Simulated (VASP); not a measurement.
# SbS5 (Cmmm) in VASP: relaxation of cell and atoms with PBE

Aim: the relaxation of cell and atoms of SbS5 with PBE.

Program: VASP 6.6.1. These are calculated values, not measurements. Logs are shortened: lines on timing, memory, paths and dates and some standing lists are left out, and cuts for length are marked.

## (1) The cell of the first run

Symmetry: Cmmm, No. 65, orthorhombic system. The conventional cell has a = 4.774 Å, b = 11.556 Å, c = 4.095 Å, α = 90.00°, β = 90.00°, γ = 90.00°. Sb (site symmetry mmm) has 12 S at 2.88 to 3.37 Å within 3.8 Å. Within 3.6 Å of S (site symmetry m2m) lie 11 S at 2.54 to 3.51 Å and 2 Sb at 2.88 Å. Within 3.4 Å of S (site symmetry mmm) lie 6 S at 2.60 to 3.10 Å and 4 Sb at 3.15 Å. Within 3.4 Å of S (site symmetry m2m) lie 9 S at 2.43 to 3.32 Å and 2 Sb at 3.37 Å.

The cell was generated, and may not be a known phase.

## (2) Relaxation of cell and atoms, PBE

INCAR

```
SYSTEM = SbS5
PREC     = Accurate       ! precision mode
ENCUT    = 600            ! plane-wave cutoff, eV
EDIFF    = 1E-6           ! SCF threshold, eV
ISMEAR   = 0              ! smearing method
SIGMA    = 0.1            ! smearing width, eV
LREAL    = .FALSE.        ! projectors in reciprocal space
LASPH    = .TRUE.         ! aspherical terms in the spheres
NELM     = 100            ! most SCF steps
ALGO     = Normal         ! electronic algorithm
ISIF     = 3              ! what is computed and relaxed
LWAVE    = .FALSE.        ! write WAVECAR
LCHARG   = .FALSE.        ! write CHGCAR
GGA      = PE             ! functional
IBRION   = 2              ! ionic algorithm
NSW      = 100            ! ionic steps
EDIFFG   = -0.01          ! ionic threshold
```

KPOINTS

```
Automatic mesh
0
G
  8 8 10
  0 0 0
```

POSCAR

```
SbS5
1.0
    2.3872428167     -5.7780647192      0.0000000000
    2.3872428167      5.7780647192      0.0000000000
    0.0000000000      0.0000000000      4.0949361408
Sb S
1 5
Direct
    0.0000000000      0.0000000000      0.0000000000
    0.3613576038      0.6386423962      0.0000000000
    0.6386423962      0.3613576038      0.0000000000
    0.5000000000      0.5000000000      0.5000000000
    0.7686217513      0.2313782487      0.5000000000
    0.2313782487      0.7686217513      0.5000000000
```

Potentials or basis: VASP PAW PBE potentials, release 64 (Sb, S).

Command:

```bash
$ cat potpaw_PBE.64/Sb/POTCAR potpaw_PBE.64/S/POTCAR > POTCAR
$ mpirun -np 1 vasp_std > vasp.out
```

OUTCAR:

```text
SYSTEM = SbS5
   PREC = Accurate
   ENCUT = 600
   EDIFF = 1E-6
   ISMEAR = 0
   LREAL = .FALSE.
   LASPH = .TRUE.
   NELM = 100
   ISIF = 3
   GGA = PE
   IBRION = 2
   NSW = 100
   EDIFFG = -0.01

 ion  position               nearest neighbor table
   1  0.000  0.000  0.000-   3 2.88   2 2.88   3 2.88   2 2.88   4 3.15   4 3.15   4 3.15   4 3.15

   2  0.361  0.639  0.000-   6 2.54   6 2.54   4 2.60   4 2.60   1 2.88   1 2.88
   3  0.639  0.361  0.000-   5 2.54   5 2.54   4 2.60   4 2.60   1 2.88   1 2.88
   4  0.500  0.500  0.500-   2 2.60   3 2.60   2 2.60   3 2.60   1 3.15   1 3.15   1 3.15   1 3.15

   5  0.769  0.231  0.500-   6 2.43   6 2.43   3 2.54   3 2.54
   6  0.231  0.769  0.500-   5 2.43   5 2.43   2 2.54   2 2.54

  LATTYP: Found a base centered orthorhombic cell.
 ALAT       =     4.7744856334
 B/A-ratio  =     2.4203925461
 C/A-ratio  =     0.8576706383

  Lattice vectors:

 A1 = (   2.3872428167,  -5.7780647192,   0.0000000000)
 A2 = (   2.3872428167,   5.7780647192,   0.0000000000)
 A3 = (   0.0000000000,   0.0000000000,   4.0949361408)

Analysis of symmetry for initial positions (statically):
=====================================================================
 Subroutine PRICEL returns:
 Original cell was already a primitive cell.

 Routine SETGRP: Setting up the symmetry group for a
 base centered orthorhombic supercell.

 Subroutine GETGRP returns: Found  8 space group operations
 (whereof  8 operations were pure point group operations)
 out of a pool of  8 trial point group operations.

The static configuration has the point symmetry D_2h.

Analysis of symmetry for dynamics (positions and initial velocities):
=====================================================================
 Subroutine PRICEL returns:
 Original cell was already a primitive cell.

 Routine SETGRP: Setting up the symmetry group for a
 base centered orthorhombic supercell.

 Subroutine GETGRP returns: Found  8 space group operations
 (whereof  8 operations were pure point group operations)
 out of a pool of  8 trial point group operations.

The dynamic configuration has the point symmetry D_2h.

 Subroutine INISYM returns: Found  8 space group operations
 (whereof  8 operations are pure point group operations),
 and found     1 'primitive' translations

----------------------------------------------------------------------------------------

                                     Primitive cell

  volume of cell :     112.9682

  direct lattice vectors                    reciprocal lattice vectors
     2.387242817 -5.778064719  0.000000000     0.209446646 -0.086534164  0.000000000
     2.387242817  5.778064719  0.000000000     0.209446646  0.086534164  0.000000000
     0.000000000  0.000000000  4.094936141     0.000000000  0.000000000  0.244204052

  length of vectors
     6.251796555  6.251796555  4.094936141     0.226618752  0.226618752  0.244204052

  position of ions in fractional coordinates (direct lattice)
     0.000000000  0.000000000  0.000000000
     0.361357604  0.638642396  0.000000000
     0.638642396  0.361357604  0.000000000
     0.500000000  0.500000000  0.500000000
     0.768621751  0.231378249  0.500000000
     0.231378249  0.768621751  0.500000000

  ion indices of the primitive-cell ions
   primitive index   ion index
                 1           1
                 2           2
                 3           3
                 4           4
                 5           5
                 6           6

----------------------------------------------------------------------------------------

 KPOINTS: Automatic mesh

Automatic generation of k-mesh.
 Grid dimensions read from file:
 generate k-points for:    8    8   10

 Generating k-lattice:

  Cartesian coordinates                     Fractional coordinates (reciprocal lattice)
     0.026180831 -0.010816770  0.000000000     0.125000000 -0.000000000  0.000000000
     0.026180831  0.010816770  0.000000000    -0.000000000  0.125000000  0.000000000
     0.000000000  0.000000000  0.024420405     0.000000000  0.000000000  0.100000000

  Length of vectors
     0.028327344  0.028327344  0.024420405

  Shift w.r.t. Gamma in fractional coordinates (k-lattice)
     0.000000000  0.000000000  0.000000000

 Subroutine IBZKPT returns following result:
 ===========================================

 Found    126 irreducible k-points:

 Following reciprocal coordinates:
            Coordinates               Weight
  0.000000  0.000000  0.000000      1.000000
  0.125000  0.000000  0.000000      4.000000
  0.250000  0.000000  0.000000      4.000000
  0.375000  0.000000  0.000000      4.000000
  0.500000  0.000000  0.000000      2.000000
  0.125000  0.125000  0.000000      2.000000
[... 16 lines left out ...]
  0.125000  0.000000  0.100000      8.000000
  0.250000  0.000000  0.100000      8.000000
 [... further k-points ...]
   k-points           NKPTS =    126   k-points in BZ     NKDIM =    126   number of bands    NBANDS=     21
   number of dos      NEDOS =    301   number of ions     NIONS =      6
   total plane-waves  NPLWV =  90000
   dimension x,y,z NGX =    50 NGY =   50 NGZ =   36
   dimension x,y,z NGXF=   100 NGYF=  100 NGZF=   72
   ions per type =               1   5
   NGX,Y,Z   is equivalent  to a cutoff of  13.30, 13.30, 14.62 a.u.
   NGXF,Y,Z  is equivalent  to a cutoff of  26.59, 26.59, 29.23 a.u.
 SYSTEM =  SbS5
   PREC   = accura    normal or accurate (medium, high low for compatibility)
   ISTART =      0    job   : 0-new  1-cont  2-samecut
   ICHARG =      2    charge: 1-file 2-atom 10-const
   ISPIN  =      1    spin polarized calculation?
   LNONCOLLINEAR =      F non collinear calculations
   LSORBIT =      F    spin-orbit coupling
   LASPH  =      T    aspherical Exc in radial PAW
   ENCUT  =  600.0 eV  44.10 Ry    6.64 a.u.  12.49 12.49  8.18*2*pi/ulx,y,z
   NELM   =    100;   NELMIN=  2; NELMDL= -5     # of ELM steps
   EDIFF  = 0.1E-05   stopping-criterion for ELM
   LREAL  =      F    real-space projection
   EDIFFG = -.1E-01   stopping-criterion for IOM
   NSW    =    100    number of steps for IOM
   IBRION =      2    ionic relax: 0-MD 1-quasi-New 2-CG
   NFREE  =      1    steps in history (QN), initial steepest desc. (CG)
   ISIF   =      3    stress and relaxation
   ISYM   =      2    0-nonsym 1-usesym 2-fastsym
   POTIM  = 0.5000    time-step for ionic-motion
   TEBEG  =    0.0;   TEEND  =   0.0 temperature during run
   PSTRESS=    0.0 pullay stress
   NELECT =      35.0000    total number of electrons
   NUPDOWN=      -1.0000    fix difference up-down
   EMIN   =  10.00;   EMAX   =-10.00  energy-range for DOS
   EFERMI =   0.00;   METHOD = LEGACY
   ISMEAR =     0;   SIGMA  =   0.10  broadening in eV -4-tet -1-fermi 0-gaus
   EFERMI_NEDOS =   21; number of points for ismear=-14 and -15
   IALGO  =     38    algorithm
   IMIX   =      4    mixing-type and parameters
     AMIX     =   0.40;   BMIX     =  1.00
     AMIX_MAG =   1.60;   BMIX_MAG =  1.00
  volume/ion in A,a.u.               =      18.83       127.06
  Fermi-wavevector in a.u.,A,eV,Ry     =   1.107759  2.093362 16.696131  1.227131
  Thomas-Fermi vector in A             =   2.244278
   LORBIT       =      0    0 simple, 1 ext, 2 COOP (PROOUT), +10 PAW based schemes
   GGA     = PE    functional components
   LHFCALC =     F    Hartree Fock is set to
   AEXX    =    0.0000 exact exchange contribution
   IVDW    =     0    specifies the selected vdW correction
   LEPSILON=     F    determine dielectric tensor
   LRPA    =     F    only Hartree local field effects (RPA)
 conjugate gradient relaxation of ions
 non-spin polarized calculation
 Gauss-broadening in eV      SIGMA  =   0.10
  energy-cutoff  :      600.00
  volume of cell :      112.97
 maximum number of plane-waves:      3793
 NGX is ok and might be reduce to    50

--------------------------------------- Ionic step        1  -------------------------------------------

 number of electron      35.0000000 magnetization

 Free energy of the ion-electron system (eV)
  ---------------------------------------------------
  ext. energy  EPLUGINS =         0.00000000
  ---------------------------------------------------
  free energy    TOTEN  =       -21.46794072 eV

  energy without entropy =      -21.45445661  energy(sigma->0) =      -21.46119867

------------------------ aborting loop because EDIFF is reached ----------------------------------------

  FORCE on cell =-STRESS in cart. coord.  units (eV):
  Direction    XX          YY          ZZ          XY          YZ          ZX
  --------------------------------------------------------------------------------------
  -------------------------------------------------------------------------------------
  Total       -0.7823841      1.3633164     -0.5696116      0.0000000      0.0000000      0.0000000
  in kB      -11.0962054     19.3353084     -8.0785475      0.0000000      0.0000000      0.0000000
  external PRESSURE =       0.0535185 kB  Pullay stress =       0.0000000 kB
[... 101 lines left out ...]
  FREE ENERGIE OF THE ION-ELECTRON SYSTEM (eV)
  ---------------------------------------------------
  free  energy   TOTEN  =       -21.5026395619 eV

  energy  without entropy=      -21.4927396636  energy(sigma->0) =      -21.49768961

[... ionic steps 4 to 10 ...]

--------------------------------------- Ionic step       11  -------------------------------------------

 number of electron      34.9999998 magnetization

------------------------ aborting loop because EDIFF is reached ----------------------------------------
[... 75 lines left out ...]
--------------------------------------- Ionic step       13  -------------------------------------------

 number of electron      34.9999998 magnetization

 Free energy of the ion-electron system (eV)
  ---------------------------------------------------
  ext. energy  EPLUGINS =         0.00000000
  ---------------------------------------------------
  free energy    TOTEN  =       -21.51595803 eV

  energy without entropy =      -21.50662256  energy(sigma->0) =      -21.51129030

 E-fermi :   6.9935     XC(G=0): -10.3727

 val. band max:        6.9708622752   @ k =  -0.3750   0.3750   0.3000
 cond. band min:       6.9987463719   @ k =   0.2500   0.2500   0.1000
 fundamental gap:      0.0278840967
 Fermi energy:         6.9935419525

 k-point     1 :       0.0000    0.0000    0.0000
  band No.  band energies     occupation
      1      -9.4395      2.00000
      2      -7.1159      2.00000
      3      -6.5078      2.00000
      4      -3.6235      2.00000
      5      -3.4992      2.00000
      6      -1.7751      2.00000
[... 565 lines left out ...]
     20       8.1774      0.00000
     21       8.5946      0.00000

 [... further k-points ...]

------------------------ aborting loop because EDIFF is reached ----------------------------------------

  FORCE on cell =-STRESS in cart. coord.  units (eV):
  Direction    XX          YY          ZZ          XY          YZ          ZX
  --------------------------------------------------------------------------------------
  -------------------------------------------------------------------------------------
  Total       -0.0094896     -0.0135402     -0.0052734      0.0000000      0.0000000      0.0000000
  in kB       -0.1321111     -0.1885021     -0.0734149      0.0000000      0.0000000      0.0000000
  external PRESSURE =      -0.1313427 kB  Pullay stress =       0.0000000 kB
[... 21 lines left out ...]
  FREE ENERGIE OF THE ION-ELECTRON SYSTEM (eV)
  ---------------------------------------------------
  free  energy   TOTEN  =       -21.5159580324 eV

  energy  without entropy=      -21.5066225620  energy(sigma->0) =      -21.51129030

 reached required accuracy - stopping structural energy minimisation
```

Run time: 70 min. Hardware: 1 thread of Intel Xeon 8259CL, shared host; peak memory 0.49 GiB.

What came out:

```yaml
Free_energy: -21.5160 eV
Relaxed_volume: 19.18 Å³/atom
Relaxed_cell: a = 6.485 Å, b = 6.485 Å, c = 4.032 Å, α = 90.00°, β = 90.00°, γ = 137.26°
Space_group_after_relaxing_to_0.1_Å: Cmmm (No. 65)
Energy_gained_by_relaxing: 8.0 meV/atom
Ionic_steps: 13
Pressure_after_relaxing: 0.0 GPa
Largest_force_after_relaxing: 0.009 eV/Å
Band_gap_on_the_k_mesh: zero (an odd number of electrons rules out a gap without spin polarisation)
```

Forces on the atoms (eV/Å):
```
Sb   0.000  0.000  0.000
S    0.000  0.001  0.000
S    0.000 -0.001  0.000
S    0.000  0.000  0.000
S    0.000 -0.009  0.000
S    0.000  0.009  0.000
```

Step by step:
| step | energy change (eV) | largest force (eV/Å) | pressure (GPa) | volume (Å³) |
| --- | --- | --- | --- | --- |
| 1 | 0.0000 | 0.1385 | 0.01 | 112.97 |
| 2 | -0.0207 | 0.1309 | 0.18 | 112.97 |
| 3 | -0.0347 | 0.1331 | 0.58 | 112.92 |
| 4 | -0.0400 | 0.1514 | -0.22 | 114.43 |
| 5 | -0.0402 | 0.1554 | -0.39 | 114.76 |
| 6 | -0.0453 | 0.0757 | -0.18 | 114.81 |
| 7 | -0.0476 | 0.0255 | 0.08 | 114.87 |
| 8 | -0.0476 | 0.0245 | 0.10 | 114.87 |
| 9 | -0.0478 | 0.0215 | -0.08 | 115.18 |
| 10 | -0.0478 | 0.0215 | -0.09 | 115.16 |
| 11 | -0.0479 | 0.0176 | -0.03 | 115.11 |
| 12 | -0.0480 | 0.0191 | 0.00 | 115.07 |
| 13 | -0.0480 | 0.0087 | -0.01 | 115.09 |

Final structure:
```
Sb S
1.0
     2.36338   -6.03928    0.00000
     2.36338    6.03928    0.00000
     0.00000    0.00000    4.03152
Sb S
1 5
Direct
  0.00000 0.00000 0.00000
  0.36707 0.63293 0.00000
  0.63293 0.36707 0.00000
  0.50000 0.50000 0.50000
  0.76615 0.23385 0.50000
  0.23385 0.76615 0.50000
```

Levels at points of the mesh, in eV from the Fermi level:
| k point | band 16 | band 17 | band 18 | band 19 | band 20 | band 21 |
| --- | --- | --- | --- | --- | --- | --- |
| (0.00, 0.00, 0.00) | -1.07 | -0.76 | -0.56 | -0.11 | 1.08 | 2.09 |
| (0.50, 0.00, 0.00) | -1.70 | -0.91 | -0.68 | 0.01 | 0.49 | 1.20 |
| (0.50, 0.50, 0.00) | -1.17 | -0.78 | -0.25 | 0.06 | 1.49 | 1.70 |
| (0.00, 0.00, 0.50) | -1.54 | -1.53 | -0.12 | 1.38 | 1.79 | 2.39 |
| (0.50, 0.00, 0.50) | -1.09 | -0.69 | 0.75 | 0.92 | 1.75 | 2.03 |
| (0.50, 0.50, 0.50) | -1.32 | -1.29 | -1.17 | 1.09 | 1.24 | 1.84 |

Caveat: spin-orbit coupling is left out, which moves the levels of the heavy elements; an odd number of electrons without spin polarisation forces a metal; a magnetic or distorted state may lie lower.

The gap in the log of VASP goes by the Fermi energy; the results here count the filled bands.